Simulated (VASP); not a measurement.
# Sn (Fd-3m) in VASP: notebook

Aim: see how the results for Sn move with the level of theory and the settings. Levels: PBEsol, r2SCAN+rVV10. Tasks: relaxation of cell and atoms, single point.

Program: VASP 6.6.1. These are calculated values, not measurements. Logs are shortened: lines on timing, memory, paths and dates and some standing lists are left out, and cuts for length are marked.

## Step 1: The cell of the first run

The structure is cubic, space group Fd-3m (No. 227). Conventional cell: a = 6.420 Å, b = 6.420 Å, c = 6.420 Å, α = 90.00°, β = 90.00°, γ = 90.00°. Within 3.7 Å of Sn (site symmetry -43m) lie 4 Sn at 2.78 Å.

This isn't the form of Sn at room conditions, which is tetragonal (white tin).

## Step 2: Relaxation of cell and atoms, PBEsol

File INCAR:

```
  ALGO = Normal
  EDIFF = 1E-7
  EDIFFG = -0.01
  ENCUT = 500
  GGA = PS
  GGA_COMPAT = False
  IBRION = 2
  ISIF = 3
  ISMEAR = -1
  LASPH = True
  LCHARG = False
  LREAL = False
  LWAVE = False
  NELM = 120
  NELMIN = 4
  NSW = 100
  PREC = Accurate
  SIGMA = 0.03
```

File KPOINTS:

```
k-points
0
Gamma
  6 6 6
```

File POSCAR:

```
Sn
1.0
    0.0000000000      3.2100674967      3.2100674967
    3.2100674967      0.0000000000      3.2100674967
    3.2100674967      3.2100674967      0.0000000000
Sn
2
Direct
    0.0000000000      0.0000000000      0.0000000000
    0.2500000000      0.2500000000      0.2500000000
```

Potentials or basis: VASP PAW PBE potentials, release 64 (Sn_d).

On the command line:

```sh
$ cat potpaw_PBE.64/Sn_d/POTCAR > POTCAR
$ mpirun -np 1 vasp_std > vasp.out
```

OUTCAR:

```text
EDIFF = 1E-7
   EDIFFG = -0.01
   ENCUT = 500
   GGA = PS
   IBRION = 2
   ISIF = 3
   ISMEAR = -1
   LASPH = True
   LREAL = False
   NELM = 120
   NELMIN = 4
   NSW = 100
   PREC = Accurate

 ion  position               nearest neighbor table
   1  0.000  0.000  0.000-   2 2.78   2 2.78   2 2.78   2 2.78
   2  0.250  0.250  0.250-   1 2.78   1 2.78   1 2.78   1 2.78

  LATTYP: Found a face centered cubic cell.
 ALAT       =     6.4201349934

  Lattice vectors:

 A1 = (   0.0000000000,   3.2100674967,   3.2100674967)
 A2 = (   3.2100674967,   0.0000000000,   3.2100674967)
 A3 = (   3.2100674967,   3.2100674967,   0.0000000000)

Analysis of symmetry for initial positions (statically):
=====================================================================
 Subroutine PRICEL returns:
 Original cell was already a primitive cell.

 Routine SETGRP: Setting up the symmetry group for a
 face centered cubic supercell.

 Subroutine GETGRP returns: Found 48 space group operations
 (whereof 24 operations were pure point group operations)
 out of a pool of 48 trial point group operations.

The static configuration has the point symmetry T_d .
 The point group associated with its full space group is O_h .

Analysis of symmetry for dynamics (positions and initial velocities):
=====================================================================
 Subroutine PRICEL returns:
 Original cell was already a primitive cell.

 Routine SETGRP: Setting up the symmetry group for a
 face centered cubic supercell.

 Subroutine GETGRP returns: Found 48 space group operations
 (whereof 24 operations were pure point group operations)
 out of a pool of 48 trial point group operations.

The dynamic configuration has the point symmetry T_d .
 The point group associated with its full space group is O_h .

 Subroutine INISYM returns: Found 48 space group operations
 (whereof 24 operations are pure point group operations),
 and found     1 'primitive' translations

----------------------------------------------------------------------------------------

                                     Primitive cell

  volume of cell :      66.1565

  direct lattice vectors                    reciprocal lattice vectors
     0.000000000  3.210067497  3.210067497    -0.155759965  0.155759965  0.155759965
     3.210067497  0.000000000  3.210067497     0.155759965 -0.155759965  0.155759965
     3.210067497  3.210067497  0.000000000     0.155759965  0.155759965 -0.155759965

  length of vectors
     4.539720990  4.539720990  4.539720990     0.269784173  0.269784173  0.269784173

  position of ions in fractional coordinates (direct lattice)
     0.000000000  0.000000000  0.000000000
     0.250000000  0.250000000  0.250000000

  ion indices of the primitive-cell ions
   primitive index   ion index
                 1           1
                 2           2

----------------------------------------------------------------------------------------

 KPOINTS: k-points

Automatic generation of k-mesh.
 Grid dimensions read from file:
 generate k-points for:    6    6    6

 Generating k-lattice:

  Cartesian coordinates                     Fractional coordinates (reciprocal lattice)
    -0.025959994  0.025959994  0.025959994     0.166666667  0.000000000  0.000000000
     0.025959994 -0.025959994  0.025959994     0.000000000  0.166666667  0.000000000
     0.025959994  0.025959994 -0.025959994     0.000000000  0.000000000  0.166666667

  Length of vectors
     0.044964029  0.044964029  0.044964029

  Shift w.r.t. Gamma in fractional coordinates (k-lattice)
     0.000000000  0.000000000  0.000000000

 Subroutine IBZKPT returns following result:
 ===========================================

 Found     16 irreducible k-points:

 Following reciprocal coordinates:
            Coordinates               Weight
  0.000000  0.000000  0.000000      1.000000
  0.166667  0.000000  0.000000      8.000000
  0.333333  0.000000  0.000000      8.000000
  0.500000  0.000000  0.000000      4.000000
  0.166667  0.166667  0.000000      6.000000
  0.333333  0.166667  0.000000     24.000000
[... 8 lines left out ...]
 -0.333333  0.333333  0.166667     24.000000
 -0.333333  0.500000  0.166667     12.000000
   k-points           NKPTS =     16   k-points in BZ     NKDIM =     16   number of bands    NBANDS=     18
   number of dos      NEDOS =    301   number of ions     NIONS =      2
   total plane-waves  NPLWV =  46656
   dimension x,y,z NGX =    36 NGY =   36 NGZ =   36
   dimension x,y,z NGXF=    72 NGYF=   72 NGZF=   72
   ions per type =               2
   NGX,Y,Z   is equivalent  to a cutoff of  13.18, 13.18, 13.18 a.u.
   NGXF,Y,Z  is equivalent  to a cutoff of  26.37, 26.37, 26.37 a.u.
 SYSTEM =  unknown system
   PREC   = accura    normal or accurate (medium, high low for compatibility)
   ISTART =      0    job   : 0-new  1-cont  2-samecut
   ICHARG =      2    charge: 1-file 2-atom 10-const
   ISPIN  =      1    spin polarized calculation?
   LNONCOLLINEAR =      F non collinear calculations
   LSORBIT =      F    spin-orbit coupling
   LASPH  =      T    aspherical Exc in radial PAW
   ENCUT  =  500.0 eV  36.75 Ry    6.06 a.u.   8.28  8.28  8.28*2*pi/ulx,y,z
   NELM   =    120;   NELMIN=  4; NELMDL= -5     # of ELM steps
   EDIFF  = 0.1E-06   stopping-criterion for ELM
   LREAL  =      F    real-space projection
   EDIFFG = -.1E-01   stopping-criterion for IOM
   NSW    =    100    number of steps for IOM
   IBRION =      2    ionic relax: 0-MD 1-quasi-New 2-CG
   NFREE  =      1    steps in history (QN), initial steepest desc. (CG)
   ISIF   =      3    stress and relaxation
   ISYM   =      2    0-nonsym 1-usesym 2-fastsym
   POTIM  = 0.5000    time-step for ionic-motion
   TEBEG  =    0.0;   TEEND  =   0.0 temperature during run
   PSTRESS=    0.0 pullay stress
   NELECT =      28.0000    total number of electrons
   NUPDOWN=      -1.0000    fix difference up-down
   EMIN   =  10.00;   EMAX   =-10.00  energy-range for DOS
   EFERMI =   0.00;   METHOD = LEGACY
   ISMEAR =    -1;   SIGMA  =   0.03  broadening in eV -4-tet -1-fermi 0-gaus
   EFERMI_NEDOS =   21; number of points for ismear=-14 and -15
   IALGO  =     38    algorithm
   IMIX   =      4    mixing-type and parameters
     AMIX     =   0.40;   BMIX     =  1.00
     AMIX_MAG =   1.60;   BMIX_MAG =  1.00
  volume/ion in A,a.u.               =      33.08       223.22
  Fermi-wavevector in a.u.,A,eV,Ry     =   1.229146  2.322748 20.555668  1.510799
  Thomas-Fermi vector in A             =   2.364044
   LORBIT       =      0    0 simple, 1 ext, 2 COOP (PROOUT), +10 PAW based schemes
   GGA     = PS    functional components
   LHFCALC =     F    Hartree Fock is set to
   AEXX    =    0.0000 exact exchange contribution
   IVDW    =     0    specifies the selected vdW correction
   LEPSILON=     F    determine dielectric tensor
   LRPA    =     F    only Hartree local field effects (RPA)
 conjugate gradient relaxation of ions
 non-spin polarized calculation
  energy-cutoff  :      500.00
  volume of cell :       66.16
 maximum number of plane-waves:      1694
 NGX is ok and might be reduce to    36

--------------------------------------- Ionic step        1  -------------------------------------------

 number of electron      28.0000011 magnetization

 Free energy of the ion-electron system (eV)
  ---------------------------------------------------
  ext. energy  EPLUGINS =         0.00000000
  ---------------------------------------------------
  free energy    TOTEN  =        -8.39983947 eV

  energy without entropy =       -8.39887587  energy(sigma->0) =       -8.39935767

------------------------ aborting loop because EDIFF is reached ----------------------------------------

  FORCE on cell =-STRESS in cart. coord.  units (eV):
  Direction    XX          YY          ZZ          XY          YZ          ZX
  --------------------------------------------------------------------------------------
  -------------------------------------------------------------------------------------
  Total        1.1006270      1.1006270      1.1006270     -0.0000000      0.0000000      0.0000000
  in kB       26.6549743     26.6549743     26.6549743     -0.0000000      0.0000000      0.0000000
  external PRESSURE =      26.6549743 kB  Pullay stress =       0.0000000 kB

 VOLUME and BASIS-vectors are now :
 -----------------------------------------------------------------------------
  energy-cutoff  :      500.00
  volume of cell :       66.16
      direct lattice vectors                 reciprocal lattice vectors
     0.000000000  3.210067497  3.210067497    -0.155759965  0.155759965  0.155759965
     3.210067497  0.000000000  3.210067497     0.155759965 -0.155759965  0.155759965
     3.210067497  3.210067497  0.000000000     0.155759965  0.155759965 -0.155759965

 POSITION                                       TOTAL-FORCE (eV/Angst)
 -----------------------------------------------------------------------------------
      0.00000      0.00000      0.00000         0.000000      0.000000      0.000000
      1.60503      1.60503      1.60503        -0.000000     -0.000000     -0.000000
 -----------------------------------------------------------------------------------
    total drift:                                0.000000      0.000000      0.000000

  FREE ENERGIE OF THE ION-ELECTRON SYSTEM (eV)
  ---------------------------------------------------
  free  energy   TOTEN  =        -8.3998394703 eV
[... 17 lines left out ...]
 VOLUME and BASIS-vectors are now :
 -----------------------------------------------------------------------------
  energy-cutoff  :      500.00
  volume of cell :       71.57
      direct lattice vectors                 reciprocal lattice vectors
    -0.000000000  3.295290245  3.295290245    -0.151731703  0.151731703  0.151731703
     3.295290245  0.000000000  3.295290245     0.151731703 -0.151731703  0.151731703
     3.295290245  3.295290245  0.000000000     0.151731703  0.151731703 -0.151731703

 POSITION                                       TOTAL-FORCE (eV/Angst)
 -----------------------------------------------------------------------------------
      0.00000      0.00000      0.00000         0.000000      0.000000      0.000000
      1.64765      1.64765      1.64765        -0.000000     -0.000000     -0.000000
 -----------------------------------------------------------------------------------
    total drift:                                0.000000      0.000000      0.000000

  FREE ENERGIE OF THE ION-ELECTRON SYSTEM (eV)
  ---------------------------------------------------
  free  energy   TOTEN  =        -8.4249214885 eV

  energy  without entropy=       -8.4240195606  energy(sigma->0) =       -8.42447052

--------------------------------------- Ionic step        3  -------------------------------------------

 number of electron      27.9999986 magnetization

 Free energy of the ion-electron system (eV)
  ---------------------------------------------------
  ext. energy  EPLUGINS =         0.00000000
  ---------------------------------------------------
  free energy    TOTEN  =        -8.42963373 eV

  energy without entropy =       -8.42879191  energy(sigma->0) =       -8.42921282

 E-fermi :   5.1446     XC(G=0):  -8.9590

 val. band max:        4.9096124469   @ k =   0.1667   0.0000   0.0000
 cond. band min:       5.1453369237   @ k =   0.5000   0.0000   0.0000
 fundamental gap:      0.2357244768
 Fermi energy:         5.1446477697

 k-point     1 :       0.0000    0.0000    0.0000
  band No.  band energies     occupation
      1     -16.2989      2.00000
      2     -16.2989      2.00000
      3     -16.2989      2.00000
      4     -16.2419      2.00000
      5     -16.2419      2.00000
      6     -15.9487      2.00000
[... 10 lines left out ...]
     17       7.3970      0.00000
     18       7.3970      0.00000

 k-point     2 :       0.1667    0.0000    0.0000
  band No.  band energies     occupation
      1     -16.3141      2.00000
      2     -16.3141      2.00000
      3     -16.2927      2.00000
      4     -16.2197      2.00000
      5     -16.2197      2.00000
      6     -15.9782      2.00000
[... 10 lines left out ...]
     17       7.9478      0.00000
     18       8.5024      0.00000
[... 305 lines left out ...]
 VOLUME and BASIS-vectors are now :
 -----------------------------------------------------------------------------
  energy-cutoff  :      500.00
  volume of cell :       69.94
      direct lattice vectors                 reciprocal lattice vectors
    -0.000000000  3.270056274  3.270056274    -0.152902567  0.152902567  0.152902567
     3.270056274  0.000000000  3.270056274     0.152902567 -0.152902567  0.152902567
     3.270056274  3.270056274  0.000000000     0.152902567  0.152902567 -0.152902567

 POSITION                                       TOTAL-FORCE (eV/Angst)
 -----------------------------------------------------------------------------------
      0.00000      0.00000      0.00000        -0.000000      0.000000     -0.000000
      1.63503      1.63503      1.63503         0.000000     -0.000000      0.000000
 -----------------------------------------------------------------------------------
    total drift:                                0.000000      0.000000      0.000000

  FREE ENERGIE OF THE ION-ELECTRON SYSTEM (eV)
  ---------------------------------------------------
  free  energy   TOTEN  =        -8.4296337271 eV

  energy  without entropy=       -8.4287919099  energy(sigma->0) =       -8.42921282

 reached required accuracy - stopping structural energy minimisation
```

It took 40 s on 1 thread of Intel Xeon 8481C, shared host; peak memory 0.21 GiB.

What came out:

```yaml
Free_energy: -8.4296 eV
Relaxed_volume: 34.97 Å³/atom
Relaxed_cell: a = 4.625 Å, b = 4.625 Å, c = 4.625 Å, α = 60.00°, β = 60.00°, γ = 60.00°
Space_group_after_relaxing_to_0.1_Å: Fd-3m (No. 227)
Energy_gained_by_relaxing: 14.9 meV/atom
Ionic_steps: 3
Pressure_after_relaxing: 0.0 GPa
Band_gap_on_the_k_mesh: zero (bands 14 and 15 overlap by 0.19 eV)
```

Step by step:
```csv
step,energy change (eV),largest force (eV/Å),pressure (GPa),volume (Å³)
1,0.0000,0.0000,2.67,66.16
2,-0.0251,0.0000,-0.90,71.57
3,-0.0298,0.0000,0.00,69.94
```

Final structure:
```xyz
2
Lattice="0.0000 3.2701 3.2701 3.2701 0.0000 3.2701 3.2701 3.2701 0.0000" Properties=species:S:1:pos:R:3 pbc="T T T"
Sn    0.0000    0.0000    0.0000
Sn    1.6350    1.6350    1.6350
```

Caveat: the PAW data sets were made with another functional, which shifts forces and pressure a little; spin-orbit coupling is left out, which moves the levels of the heavy elements.

## Step 3: Single point, r2SCAN+rVV10

This run uses another cell than the first one, of 34.90 Å³/atom.

File POSCAR:

```
Sn
1.0
    0.0000000000      3.2678173663      3.2678173663
    3.2678173663      0.0000000000      3.2678173663
    3.2678173663      3.2678173663      0.0000000000
Sn
2
Direct
    0.0000000000      0.0000000000      0.0000000000
    0.2500000000      0.2500000000      0.2500000000
```

File INCAR.step1:

```
PREC     = Accurate       # precision mode
ENCUT    = 550            # plane-wave cutoff, eV
ISMEAR   = -1             # smearing method
SIGMA    = 0.03           # smearing width, eV
LREAL    = False          # projectors in reciprocal space
LASPH    = True           # aspherical terms in the spheres
NELM     = 120            # most SCF steps
NBANDS   = 21             # bands
GGA      = PE             # functional
ALGO     = Normal         # electronic algorithm
EDIFF    = 1E-5           # SCF threshold, eV
LWAVE    = True           # write WAVECAR
LCHARG   = False          # write CHGCAR
GGA_COMPAT= False
```

File INCAR.step2:

```
PREC     = Accurate       # precision mode
ENCUT    = 550            # plane-wave cutoff, eV
EDIFF    = 1E-6           # SCF threshold, eV
ISMEAR   = -1             # smearing method
SIGMA    = 0.03           # smearing width, eV
LREAL    = False          # projectors in reciprocal space
LASPH    = True           # aspherical terms in the spheres
NELM     = 120            # most SCF steps
ALGO     = Normal         # electronic algorithm
ISIF     = 2              # what is computed and relaxed
LWAVE    = False          # write WAVECAR
LCHARG   = True           # write CHGCAR
METAGGA  = R2SCAN         # meta-GGA
LMIXTAU  = True         
LUSE_VDW = True         
IVDW_NL  = 2            
BPARAM   = 11.95        
CPARAM   = 0.0093       
LELF     = True           # ELF
LVHAR    = True         
NBANDS   = 21             # bands
ISTART   = 1            
GGA_COMPAT= False
```

File KPOINTS:

```
regular mesh
0
Gamma
  6 6 6
```

Potentials or basis: VASP PAW PBE potentials, release 64 (Sn_d).

On the command line:

```sh
$ cat potpaw_PBE.64/Sn_d/POTCAR > POTCAR
$ cp INCAR.step1 INCAR
$ mpirun -np 1 vasp_std > vasp.out
$ cp INCAR.step2 INCAR
$ mpirun -np 1 vasp_std > vasp.out
```

It took 3.4 min on 1 thread of Intel Xeon 8481C, shared host; peak memory 0.39 GiB.

The run converged. Its results:

```
Free energy            : -48.6494 eV
Pressure               : 0.0 GPa
Band gap on the k mesh : zero (filled and empty bands touch)
```

Levels at points of the mesh, in eV from the Fermi level:
```tsv
k point	band 12	band 13	band 14	band 15	band 16	band 17
(0.00, 0.00, 0.00)	-0.52	0.00	0.00	0.00	2.20	2.20
(0.50, 0.00, 0.00)	-6.53	-1.25	-1.25	0.06	3.33	3.33
(0.50, 0.50, 0.00)	-7.79	-2.62	-2.62	0.88	0.88	8.01
```

Caveat: the PAW data sets were made with another functional, which shifts forces and pressure a little; spin-orbit coupling is left out, which moves the levels of the heavy elements.

The gap in the log of VASP goes by the Fermi energy; the results here count the filled bands.